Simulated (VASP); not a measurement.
MgZn3O4:

```
CELL_PARAMETERS angstrom
3.06654 -4.21307 0.04302
3.04778 4.19981 -0.00997
0.01658 -0.01879 3.04259
ATOMIC_POSITIONS crystal
Mg 0.49872 0.49442 0.00395
Zn 0.00657 0.50435 0.51230
Zn 0.49911 0.00320 0.49643
Zn 0.99811 0.99603 0.00953
O 0.23928 0.74322 0.99108
O 0.74175 0.75007 0.49410
O 0.25707 0.25820 0.48640
O 0.75978 0.25537 0.00093
```

```yaml
Program: VASP 6.6.1
Task: relaxation of cell and atoms
Functional: PBEsol
Potentials_or_basis: VASP PAW PBE potentials, release 64 (Mg, Zn, O)
Cutoff: 600 eV
k_mesh: 4 × 4 × 6
Occupations: fermi-dirac, width 0.05 eV
Spin: no spin polarisation
```

At the start: pressure -1.7 GPa; volume 9.78 Å³/atom.

How do energy, volume and symmetry change on relaxing?

Over 15 steps the energy falls by 9.4 meV/atom and the volume is 9.64 Å³/atom (-1.4 %); space group P1 (No. 1, to 0.1 Å) before, Cmmm (No. 65, to 0.1 Å).

The path:
| step | energy change (eV) | largest force (eV/Å) | pressure (GPa) | volume (Å³) |
| --- | --- | --- | --- | --- |
| 1 | 0.0000 | 0.5388 | -1.66 | 78.25 |
| 2 | -0.0498 | 0.2278 | 0.52 | 77.10 |
| 3 | -0.0542 | 0.1806 | 1.57 | 76.65 |
| 4 | -0.0662 | 0.1662 | -0.57 | 77.43 |
| 5 | -0.0663 | 0.1709 | -0.60 | 77.49 |
| 6 | -0.0714 | 0.0989 | -0.15 | 77.25 |
| 7 | -0.0725 | 0.0784 | 0.20 | 77.09 |
| 8 | -0.0743 | 0.0702 | -0.02 | 77.18 |
| 9 | -0.0747 | 0.0677 | -0.17 | 77.24 |
| 10 | -0.0754 | 0.0216 | 0.08 | 77.12 |
| 11 | -0.0754 | 0.0188 | 0.16 | 77.09 |
| 12 | -0.0755 | 0.0130 | -0.08 | 77.21 |
| 13 | -0.0755 | 0.0125 | -0.09 | 77.18 |
| 14 | -0.0755 | 0.0128 | -0.06 | 77.17 |
| 15 | -0.0756 | 0.0064 | 0.01 | 77.15 |

Final structure:
```
CELL_PARAMETERS angstrom
3.00733 -4.25339 0.00004
3.00698 4.25343 0.00002
0.00002 0.00034 3.01593
ATOMIC_POSITIONS crystal
Mg 0.50003 0.50061 0.99949
Zn 0.99994 0.50059 0.49893
Zn 0.50006 0.00055 0.49952
Zn 0.00019 0.00065 0.99930
O 0.25151 0.74873 0.99924
O 0.74528 0.74616 0.49949
O 0.25489 0.25517 0.49937
O 0.74848 0.25240 0.99939
```

Caveat: the PAW data sets were made with another functional, which shifts forces and pressure a little.

Run time: the PBEsol cell relaxation behind this (8 atoms in its input) took 11 min of wall time on one MPI rank of AMD EPYC 9R45 (Zen 5). The command was `mpirun -np 1 vasp_std > vasp.out`. The host was shared, so the time is rough.
